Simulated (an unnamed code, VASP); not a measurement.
**Si3N4 in VASP and in the unnamed code**

The input INCAR:

```
SYSTEM = Si3N4
PREC = Accurate ; ENCUT = 600
EDIFF = 1E-7 ; ISMEAR = 0
SIGMA = 0.01 ; LREAL = .False.
LASPH = .True. ; NELM = 120
ALGO = Normal ; ISIF = 3
LWAVE = .False. ; LCHARG = .False.
GGA = PS ; IBRION = 2
NSW = 80 ; EDIFFG = -0.001
GGA_COMPAT = .False. ; NELMIN = 4
KPAR = 4
```

KPOINTS

```
regular mesh
0
Gamma
  6 6 4
  0 0 0
```

File POSCAR:

```
Si3N4
1.0
    7.7712201533      0.0000000000      0.0000000000
   -3.8856100766      6.7300740711      0.0000000000
    0.0000000000      0.0000000000      5.6335350212
Si N
12 16
Direct
    0.5117335538      0.0825068283      0.1928619678
    0.9174931717      0.4292267255      0.1928619678
    0.5707732745      0.4882664462      0.1928619678
    0.0825068283      0.5117335538      0.6928619678
    0.4292267255      0.9174931717      0.6928619678
    0.4882664462      0.5707732745      0.6928619678
    0.1675230288      0.2534387294      0.9854755626
    0.7465612706      0.9140842994      0.9854755626
    0.0859157006      0.8324769712      0.9854755626
    0.2534387294      0.1675230288      0.4854755626
    0.9140842994      0.7465612706      0.4854755626
    0.8324769712      0.0859157006      0.4854755626
    0.0000000000      0.0000000000      0.9862722600
    0.0000000000      0.0000000000      0.4862722600
    0.3333333333      0.6666666667      0.6363629930
    0.6666666667      0.3333333333      0.1363629930
    0.3442431827      0.9547242768      0.9655991835
    0.0452757232      0.3895189059      0.9655991835
    0.6104810941      0.6557568173      0.9655991835
    0.9547242768      0.3442431827      0.4655991835
    0.3895189059      0.0452757232      0.4655991835
    0.6557568173      0.6104810941      0.4655991835
    0.3190699873      0.3151117306      0.2317848684
    0.6848882694      1.0039582567      0.2317848684
   -0.0039582567      0.6809300127      0.2317848684
    0.3151117306      0.3190699873      0.7317848684
    1.0039582567      0.6848882694      0.7317848684
    0.6809300127     -0.0039582567      0.7317848684
```

Input for the unnamed code:

```yaml
crystal:
  lattice:
    - [7.7712201533, 0.0, 0.0]
    - [-3.8856100766, 6.7300740711, 0.0]
    - [0.0, 0.0, 5.6335350212]
  atoms:
    - { symbol: Si, position: [0.5117335538, 0.0825068283, 0.1928619678] }
    - { symbol: Si, position: [0.9174931717, 0.4292267255, 0.1928619678] }
    - { symbol: Si, position: [0.5707732745, 0.4882664462, 0.1928619678] }
    - { symbol: Si, position: [0.0825068283, 0.5117335538, 0.6928619678] }
    - { symbol: Si, position: [0.4292267255, 0.9174931717, 0.6928619678] }
    - { symbol: Si, position: [0.4882664462, 0.5707732745, 0.6928619678] }
    - { symbol: Si, position: [0.1675230288, 0.2534387294, 0.9854755626] }
    - { symbol: Si, position: [0.7465612706, 0.9140842994, 0.9854755626] }
    - { symbol: Si, position: [0.0859157006, 0.8324769712, 0.9854755626] }
    - { symbol: Si, position: [0.2534387294, 0.1675230288, 0.4854755626] }
    - { symbol: Si, position: [0.9140842994, 0.7465612706, 0.4854755626] }
    - { symbol: Si, position: [0.8324769712, 0.0859157006, 0.4854755626] }
    - { symbol: "N", position: [0.0, 0.0, 0.98627226] }
    - { symbol: "N", position: [0.0, 0.0, 0.48627226] }
    - { symbol: "N", position: [0.3333333333, 0.6666666667, 0.636362993] }
    - { symbol: "N", position: [0.6666666667, 0.3333333333, 0.136362993] }
    - { symbol: "N", position: [0.3442431827, 0.9547242768, 0.9655991835] }
    - { symbol: "N", position: [0.0452757232, 0.3895189059, 0.9655991835] }
    - { symbol: "N", position: [0.6104810941, 0.6557568173, 0.9655991835] }
    - { symbol: "N", position: [0.9547242768, 0.3442431827, 0.4655991835] }
    - { symbol: "N", position: [0.3895189059, 0.0452757232, 0.4655991835] }
    - { symbol: "N", position: [0.6557568173, 0.6104810941, 0.4655991835] }
    - { symbol: "N", position: [0.3190699873, 0.3151117306, 0.2317848684] }
    - { symbol: "N", position: [0.6848882694, 1.0039582567, 0.2317848684] }
    - { symbol: "N", position: [-0.0039582567, 0.6809300127, 0.2317848684] }
    - { symbol: "N", position: [0.3151117306, 0.3190699873, 0.7317848684] }
    - { symbol: "N", position: [1.0039582567, 0.6848882694, 0.7317848684] }
    - { symbol: "N", position: [0.6809300127, -0.0039582567, 0.7317848684] }
basis:
  ecutwfc: 420
kpoints:
  mp_grid: { grid: [6, 6, 4] }
hamiltonian:
  xc: pbesol
scf:
  occupations: { method: fixed }
output:
  forces: true
  stress: true
  eigenvalues: true
relax:
  adjacent_minimum: "off"
  f_tol: 0.001
  max_steps: 60
  cell: { stress_tol: 0.01 }
```

Alike in both runs: task relaxation of cell and atoms; functional PBEsol; k mesh 6 × 6 × 4; no spin polarisation.

|  | VASP | unnamed code |
| --- | --- | --- |
| version | VASP 6.6.1 | unnamed code |
| potentials or method | VASP PAW PBE potentials, release 64 (Si, N) | scalar-relativistic, plane waves, PAW |
| plane-wave cutoff (eV) | 600 | 420 |
| occupations | gaussian, width 0.01 eV | fixed |
| valence electrons in the cell | 128 | 128 |

VASP gave:

| Quantity | Value |
| --- | --- |
| gap on the k mesh at the Fermi level, each at its own relaxed structure (eV) | 4.54 |
| relaxed volume (Å³/atom) | 10.53 |
| relaxed length of the cell vector where the two differ most in proportion (Å) | 7.773 |

Task: Estimate the unnamed code's values.

Result: gap on the k mesh at the Fermi level, each at its own relaxed structure (eV): 4.55; relaxed volume (Å³/atom): 10.52; relaxed length of the cell vector where the two differ most in proportion (Å): 7.771.

VASP's potentials were made for PBE, not for PBEsol.

How long it took:

- unnamed code: 44 s of wall time on 8 threads of an Intel Xeon Platinum 8488C (Sapphire Rapids), started by `dft run input.yaml --threads 8 --pin off --max-ram 22528MiB --backend cpu --events-out ev --progress --plain --runs-dir out`.

Each run was timed once on a shared host, so it is rough. The unnamed code's time covers its whole relaxation, of 4 steps. The unnamed code was a development build. These times show the scale of the cost.
